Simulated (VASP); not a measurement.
# As in VASP: single point with r2SCAN

Aim: the single point of As with r2SCAN.

Program: VASP 6.6.1. These are calculated values, not measurements. Logs are shortened: lines on timing, memory, paths and dates and some standing lists are left out, and cuts for length are marked.

## Step 1: The cell of the first run

The cell holds a slab with vacuum, 2 atoms: a = 3.567 Å, b = 3.567 Å, c = 23.420 Å, α = 90.00°, β = 90.00°, γ = 120.00°.

## Step 2: Single point, r2SCAN

File POSCAR:

```
As
1.0
    3.5673721029      0.0000000000      0.0000000000
   -1.7836860515      3.0894348659      0.0000000000
    0.0000000000      0.0000000000     23.4200000000
As
2
Direct
    0.3333333333      0.6666666667      0.6258063469
    0.6666666667      0.3333333333      0.6843287713
```

File INCAR.step1:

```
SYSTEM = As
ALGO = Normal
DIPOL = 0.5 0.5 0.655
EDIFF = 1E-5
ENCUT = 440
GGA = PE
GGA_COMPAT = .FALSE.
IDIPOL = 3
ISMEAR = 0
LASPH = .TRUE.
LCHARG = .FALSE.
LDIPOL = .TRUE.
LREAL = .FALSE.
LWAVE = .TRUE.
NBANDS = 12
NELM = 120
NELMDL = -8
PREC = Accurate
SIGMA = 0.04
```

File INCAR.step2:

```
SYSTEM = As
ALGO = Normal
DIPOL = 0.5 0.5 0.655
EDIFF = 1E-6
ENCUT = 440
GGA_COMPAT = .FALSE.
IDIPOL = 3
ISIF = 2
ISMEAR = 0
ISTART = 1
LASPH = .TRUE.
LCHARG = .TRUE.
LDIPOL = .TRUE.
LELF = .TRUE.
LMIXTAU = .TRUE.
LREAL = .FALSE.
LVACPOTAV = .TRUE.
LVHAR = .TRUE.
LWAVE = .FALSE.
METAGGA = R2SCAN
NBANDS = 12
NELM = 120
PREC = Accurate
SIGMA = 0.04
```

File KPOINTS:

```
k-points
0
G
  12 12 1
  0 0 0
```

Potentials or basis: VASP PAW PBE potentials, release 64 (As).

Run with:

```sh
cat potpaw_PBE.64/As/POTCAR > POTCAR
cp INCAR.step1 INCAR
mpirun -np 1 vasp_std > vasp.out
cp INCAR.step2 INCAR
mpirun -np 1 vasp_std > vasp.out
```

OUTCAR:

```text
SYSTEM = As
   EDIFF = 1E-6
   ENCUT = 440
   ISIF = 2
   ISMEAR = 0
   ISTART = 1
   LASPH = .TRUE.
   LREAL = .FALSE.
   METAGGA = R2SCAN
   NELM = 120
   PREC = Accurate

 ion  position               nearest neighbor table
   1  0.333  0.667  0.626-   2 2.47   2 2.47   2 2.47
   2  0.667  0.333  0.684-   1 2.47   1 2.47   1 2.47

  LATTYP: Found a hexagonal cell.
 ALAT       =     3.5673721029
 C/A-ratio  =     6.5650566648

  Lattice vectors:

 A1 = (   3.5673721029,   0.0000000000,   0.0000000000)
 A2 = (  -1.7836860515,   3.0894348659,   0.0000000000)
 A3 = (   0.0000000000,   0.0000000000,  23.4200000000)

Analysis of symmetry for initial positions (statically):
=====================================================================
 Subroutine PRICEL returns:
 Original cell was already a primitive cell.

 Routine SETGRP: Setting up the symmetry group for a
 hexagonal supercell.

 Subroutine GETGRP returns: Found 12 space group operations
 (whereof  6 operations were pure point group operations)
 out of a pool of 24 trial point group operations.

The static configuration has the point symmetry C_3v.
 The point group associated with its full space group is D_3d.

Analysis of symmetry for dynamics (positions and initial velocities):
=====================================================================
 Subroutine PRICEL returns:
 Original cell was already a primitive cell.

 Routine SETGRP: Setting up the symmetry group for a
 hexagonal supercell.

 Subroutine GETGRP returns: Found 12 space group operations
 (whereof  6 operations were pure point group operations)
 out of a pool of 24 trial point group operations.

The dynamic configuration has the point symmetry C_3v.
 The point group associated with its full space group is D_3d.

 Subroutine INISYM returns: Found 12 space group operations
 (whereof  6 operations are pure point group operations),
 and found     1 'primitive' translations

----------------------------------------------------------------------------------------

                                     Primitive cell

  volume of cell :     258.1157

  direct lattice vectors                    reciprocal lattice vectors
     3.567372103  0.000000000  0.000000000     0.280318389  0.161841897  0.000000000
    -1.783686051  3.089434866  0.000000000     0.000000000  0.323683794  0.000000000
     0.000000000  0.000000000 23.420000000     0.000000000  0.000000000  0.042698548

  length of vectors
     3.567372103  3.567372103 23.420000000     0.323683794  0.323683794  0.042698548

  position of ions in fractional coordinates (direct lattice)
     0.333333333  0.666666667  0.625806347
     0.666666667  0.333333333  0.684328771

  ion indices of the primitive-cell ions
   primitive index   ion index
                 1           1
                 2           2

----------------------------------------------------------------------------------------

 KPOINTS: k-points

Automatic generation of k-mesh.
 Grid dimensions read from file:
 generate k-points for:   12   12    1

 Generating k-lattice:

  Cartesian coordinates                     Fractional coordinates (reciprocal lattice)
     0.023359866  0.013486825  0.000000000     0.083333333  0.000000000  0.000000000
     0.000000000  0.026973650  0.000000000     0.000000000  0.083333333  0.000000000
     0.000000000  0.000000000  0.042698548     0.000000000  0.000000000  1.000000000

  Length of vectors
     0.026973650  0.026973650  0.042698548

  Shift w.r.t. Gamma in fractional coordinates (k-lattice)
     0.000000000  0.000000000  0.000000000

 Subroutine IBZKPT returns following result:
 ===========================================

 Found     19 irreducible k-points:

 Following reciprocal coordinates:
            Coordinates               Weight
  0.000000  0.000000  0.000000      1.000000
  0.083333 -0.000000  0.000000      6.000000
  0.166667  0.000000  0.000000      6.000000
  0.250000  0.000000  0.000000      6.000000
  0.333333  0.000000  0.000000      6.000000
  0.416667  0.000000  0.000000      6.000000
[... 11 lines left out ...]
  0.333333  0.250000  0.000000     12.000000
  0.333333  0.333333  0.000000      2.000000
   k-points           NKPTS =     19   k-points in BZ     NKDIM =     19   number of bands    NBANDS=     12
   number of dos      NEDOS =    301   number of ions     NIONS =      2
   total plane-waves  NPLWV =  92160
   dimension x,y,z NGX =    24 NGY =   24 NGZ =  160
   dimension x,y,z NGXF=    48 NGYF=   48 NGZF=  320
   ions per type =               2
   NGX,Y,Z   is equivalent  to a cutoff of  11.18, 11.18, 11.36 a.u.
   NGXF,Y,Z  is equivalent  to a cutoff of  22.37, 22.37, 22.72 a.u.
 SYSTEM =  As
   PREC   = accura    normal or accurate (medium, high low for compatibility)
   ISTART =      1    job   : 0-new  1-cont  2-samecut
   ICHARG =      0    charge: 1-file 2-atom 10-const
   ISPIN  =      1    spin polarized calculation?
   LNONCOLLINEAR =      F non collinear calculations
   LSORBIT =      F    spin-orbit coupling
   LASPH  =      T    aspherical Exc in radial PAW
   ENCUT  =  440.0 eV  32.34 Ry    5.69 a.u.   6.10  6.10 40.06*2*pi/ulx,y,z
   NELM   =    120;   NELMIN=  2; NELMDL=  0     # of ELM steps
   EDIFF  = 0.1E-05   stopping-criterion for ELM
   LREAL  =      F    real-space projection
   EDIFFG = 0.1E-04   stopping-criterion for IOM
   NSW    =      0    number of steps for IOM
   IBRION =     -1    ionic relax: 0-MD 1-quasi-New 2-CG
   NFREE  =      0    steps in history (QN), initial steepest desc. (CG)
   ISIF   =      2    stress and relaxation
   ISYM   =      2    0-nonsym 1-usesym 2-fastsym
   POTIM  = 0.5000    time-step for ionic-motion
   TEBEG  =    0.0;   TEEND  =   0.0 temperature during run
   PSTRESS=    0.0 pullay stress
   NELECT =      10.0000    total number of electrons
   NUPDOWN=      -1.0000    fix difference up-down
   EMIN   =  10.00;   EMAX   =-10.00  energy-range for DOS
   EFERMI =   0.00;   METHOD = LEGACY
   ISMEAR =     0;   SIGMA  =   0.04  broadening in eV -4-tet -1-fermi 0-gaus
   EFERMI_NEDOS =   21; number of points for ismear=-14 and -15
   IALGO  =     38    algorithm
   IMIX   =      4    mixing-type and parameters
     AMIX     =   0.40;   BMIX     =  1.00
     AMIX_MAG =   1.60;   BMIX_MAG =  1.00
  volume/ion in A,a.u.               =     129.06       870.93
  Fermi-wavevector in a.u.,A,eV,Ry     =   0.553949  1.046812  4.175082  0.306860
  Thomas-Fermi vector in A             =   1.587044
   LORBIT       =      0    0 simple, 1 ext, 2 COOP (PROOUT), +10 PAW based schemes
   METAGGA = R2SCAN    functional components
   LHFCALC =     F    Hartree Fock is set to
   AEXX    =    0.0000 exact exchange contribution
   IVDW    =     0    specifies the selected vdW correction
   LEPSILON=     F    determine dielectric tensor
   LRPA    =     F    only Hartree local field effects (RPA)
 non-spin polarized calculation
 Gauss-broadening in eV      SIGMA  =   0.04
  energy-cutoff  :      440.00
  volume of cell :      258.12
 maximum number of plane-waves:      5460
   NGX = 13   NGY = 13   NGZ = 81

 dipolmoment           0.000000      0.000000     -0.000000 electrons x Angstroem

 number of electron      10.0000000 magnetization

 dipolmoment           0.000000      0.000000      0.000003 electrons x Angstroem

 Free energy of the ion-electron system (eV)
  ---------------------------------------------------
  ext. energy  EPLUGINS =         0.00000000
  ---------------------------------------------------
  free energy    TOTEN  =       -29.38170413 eV

  energy without entropy =      -29.38170413  energy(sigma->0) =      -29.38170413

 E-fermi :  -3.8417     XC(G=0):  -2.1784

 val. band max:       -4.0681240881   @ k =   0.0000   0.0000   0.0000
 cond. band min:      -2.0941051569   @ k =   0.3333   0.0000   0.0000
 fundamental gap:      1.9740189311
 Fermi energy:        -3.8417048990

 k-point     1 :       0.0000    0.0000    0.0000
  band No.  band energies     occupation
      1     -18.3120      2.00000
      2     -11.3612      2.00000
      3      -4.5450      2.00000
      4      -4.0681      2.00000
      5      -4.0681      2.00000
      6      -1.5202      0.00000
      7      -0.2200      0.00000
      8      -0.2200      0.00000
      9       1.4940      0.00000
     10       1.6156      0.00000
     11       2.1287      0.00000
     12       2.4476      0.00000

 k-point     2 :       0.0833   -0.0000    0.0000
  band No.  band energies     occupation
      1     -18.2119      2.00000
      2     -11.3414      2.00000
      3      -4.9752      2.00000
      4      -4.4990      2.00000
      5      -4.2917      2.00000
      6      -0.9661      0.00000
      7      -0.2321      0.00000
      8       0.0158      0.00000
      9       1.6233      0.00000
     10       1.7254      0.00000
     11       2.2353      0.00000
     12       2.5632      0.00000

 k-point     3 :       0.1667    0.0000    0.0000
  band No.  band energies     occupation
      1     -17.9143      2.00000
      2     -11.3360      2.00000
      3      -6.3940      2.00000
      4      -4.7874      2.00000
      5      -4.4012      2.00000
      6      -1.4047      0.00000
      7       0.4846      0.00000
      8       0.6644      0.00000
      9       1.9590      0.00000
     10       2.0674      0.00000
     11       2.5496      0.00000
     12       2.8915      0.00000
[... 211 lines left out ...]
 k-point    18 :       0.3333    0.2500    0.0000
  band No.  band energies     occupation
      1     -15.1231      2.00000
      2     -13.7761      2.00000
      3      -8.4587      2.00000
      4      -6.6032      2.00000
      5      -5.6142      2.00000
      6      -1.4597      0.00000
      7       0.5725      0.00000
      8       1.2000      0.00000
      9       4.4031      0.00000
     10       5.1225      0.00000
     11       5.4240      0.00000
     12       5.7299      0.00000

 k-point    19 :       0.3333    0.3333    0.0000
  band No.  band energies     occupation
      1     -14.4328      2.00000
      2     -14.4328      2.00000
      3      -8.7132      2.00000
      4      -6.0851      2.00000
      5      -6.0851      2.00000
      6      -1.7176      0.00000
      7       1.0932      0.00000
      8       1.0932      0.00000
      9       4.8215      0.00000
     10       5.7231      0.00000
     11       5.7242      0.00000
     12       6.4421      0.00000

------------------------ aborting loop because EDIFF is reached ----------------------------------------

  FORCE on cell =-STRESS in cart. coord.  units (eV):
  Direction    XX          YY          ZZ          XY          YZ          ZX
  --------------------------------------------------------------------------------------
  -------------------------------------------------------------------------------------
  Total        0.1231049      0.1231049      0.0835965     -0.0000000      0.0000000      0.0000000
  in kB        0.7641375      0.7641375      0.5189007     -0.0000000      0.0000000      0.0000000
  external PRESSURE =       0.6823919 kB  Pullay stress =       0.0000000 kB

 VOLUME and BASIS-vectors are now :
 -----------------------------------------------------------------------------
  energy-cutoff  :      440.00
  volume of cell :      258.12
      direct lattice vectors                 reciprocal lattice vectors
     3.567372103  0.000000000  0.000000000     0.280318389  0.161841897  0.000000000
    -1.783686051  3.089434866  0.000000000     0.000000000  0.323683794  0.000000000
     0.000000000  0.000000000 23.420000000     0.000000000  0.000000000  0.042698548

 POSITION                                       TOTAL-FORCE (eV/Angst)
 -----------------------------------------------------------------------------------
     -0.00000      2.05962     14.65638         0.000000      0.000000     -0.068641
      1.78369      1.02981     16.02698        -0.000000     -0.000000      0.068641
 -----------------------------------------------------------------------------------
    total drift:                                0.000000      0.000000      0.000063

  FREE ENERGIE OF THE ION-ELECTRON SYSTEM (eV)
  ---------------------------------------------------
  free  energy   TOTEN  =       -29.3817041339 eV

  energy  without entropy=      -29.3817041339  energy(sigma->0) =      -29.38170413

 vacuum level on the upper side and lower side of the slab         1.641         1.641
```

It took 2.7 min on 1 thread of Intel Xeon 8481C, shared host; peak memory 0.33 GiB.

Results:

```
Free energy            : -29.3817 eV
Largest force          : 0.069 eV/Å
Band gap on the k mesh : 1.97 eV (least direct gap 2.45 eV)
```

Forces in eV/Å, atoms in the order of the input:
```
As   0.000  0.000 -0.069
As   0.000  0.000  0.069
```

Caveat: the PAW data sets were made with another functional, which shifts forces and pressure a little.
